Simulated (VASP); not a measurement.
A run of VASP 6.6.1 is set up as follows.

File INCAR:

```
SYSTEM = W
ALGO     = Normal         ! electronic algorithm
EDIFF    = 1E-6           ! SCF threshold, eV
ENCUT    = 500            ! plane-wave cutoff, eV
GGA      = PE             ! functional
GGA_COMPAT= .FALSE.      
ISIF     = 2              ! what is computed and relaxed
ISMEAR   = 0              ! smearing method
IVDW     = 12             ! dispersion correction
LASPH    = .TRUE.         ! aspherical terms in the spheres
LCHARG   = .FALSE.        ! write CHGCAR
LREAL    = .FALSE.        ! projectors in reciprocal space
LWAVE    = .FALSE.        ! write WAVECAR
NBANDS   = 13             ! bands
NELM     = 120            ! most SCF steps
PREC     = Accurate       ! precision mode
SIGMA    = 0.1            ! smearing width, eV
```

The input KPOINTS:

```
k-points
0
G
  18 18 18
  0 0 0
```

POSCAR

```
W
1.0
   -1.5796848319      1.5796848319      1.5796848319
    1.5796848319     -1.5796848319      1.5796848319
    1.5796848319      1.5796848319     -1.5796848319
W
1
Direct
    0.0000000000      0.0000000000      0.0000000000
```

Potentials or basis: VASP PAW PBE potentials, release 64 (W_sv).

Launch:

```sh
$ cat potpaw_PBE.64/W_sv/POTCAR > POTCAR
$ mpirun -np 1 vasp_std > vasp.out
```

(1) Predict the pressure.

(2) What does it give for the dispersion energy per atom?

(3) What does it give for the band gap on the k mesh?

## Answers

(1) 0.6 GPa.

(2) -0.699 eV.

(3) zero (bands 7 and 8 overlap by 6.44 eV).

Caveat: spin-orbit coupling is left out, which moves the levels of the heavy elements.

Timing: the PBE+D3(BJ) single point behind this took 28 s of wall time on one MPI rank of Intel Xeon (Emerald Rapids). The host was shared, so the time is rough.
